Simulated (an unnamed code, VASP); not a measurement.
# TiPdSe4: VASP beside the unnamed code

```
Ti Pd Se
1.0
     3.63976   -0.00019    0.00850
    -0.00004    6.29506    0.00187
     0.03078    0.00212   13.19179
Ti Pd Se
2 2 8
Direct
  0.97880 0.99917 0.50186
  0.51916 0.49925 0.50197
  0.00043 0.00048 0.99809
  0.50037 0.50058 0.99808
  0.00200 0.33410 0.89430
  0.50237 0.83413 0.89431
  0.99746 0.33228 0.38719
  0.50626 0.83256 0.38696
  0.50243 0.16672 0.61659
  0.99347 0.66690 0.61677
  0.49869 0.16689 0.10195
  0.99857 0.66693 0.10193
```

Change from the starting cell: cell x2, atoms moved at random (sigma 0.1 Å) and cell strained at random (1.5 %), then relaxed without symmetry.

Alike in both runs: functional PBE; k mesh 6 × 4 × 2; occupations gaussian, width 0.2 eV; no spin polarisation.

The unnamed code relaxed the structure, and its values are those at the end. VASP's run is a single point on that final structure, the one shown.

```csv
,VASP,unnamed code
version,VASP 6.6.1,unnamed code
potentials or method,"VASP PAW PBE potentials, release 64 (Ti_sv, Pd, Se)","scalar-relativistic, plane waves, PAW"
plane-wave cutoff (eV),520,420
valence electrons in the cell,92,188
```

```tsv
	VASP	unnamed code	unnamed code less VASP
gap on the k mesh at the Fermi level (eV)	none	none	-
pressure (GPa)	0.0	0.0	-0.04
rms of the force components (eV/Å)	0.009	0.006	-0.0028
```

A gap of «none» marks a metal or a gap that the smearing closes. VASP's potentials hold 92 valence electrons a cell and the unnamed code's 188, so a difference there can come from the potentials and not from the codes.

Cost of the runs:

|  | VASP | unnamed code |
| --- | --- | --- |
| wall time | not given | 5.9 min |
| run on | 1 core | 4 threads |
| processor | Intel Xeon Platinum 8488C (Sapphire Rapids) | Arm Neoverse V1 |
| launch command | `mpirun -np 1 vasp_std > vasp.out` | `dft run input.yaml --threads 4 --pin off --max-ram 10240MiB --backend cpu --events-out ev --progress --plain --runs-dir out` |

Each run was timed once on a shared host, so it is rough. The unnamed code's time covers its whole relaxation, of 11 steps. The unnamed code was a development build. These times show the scale of the cost.
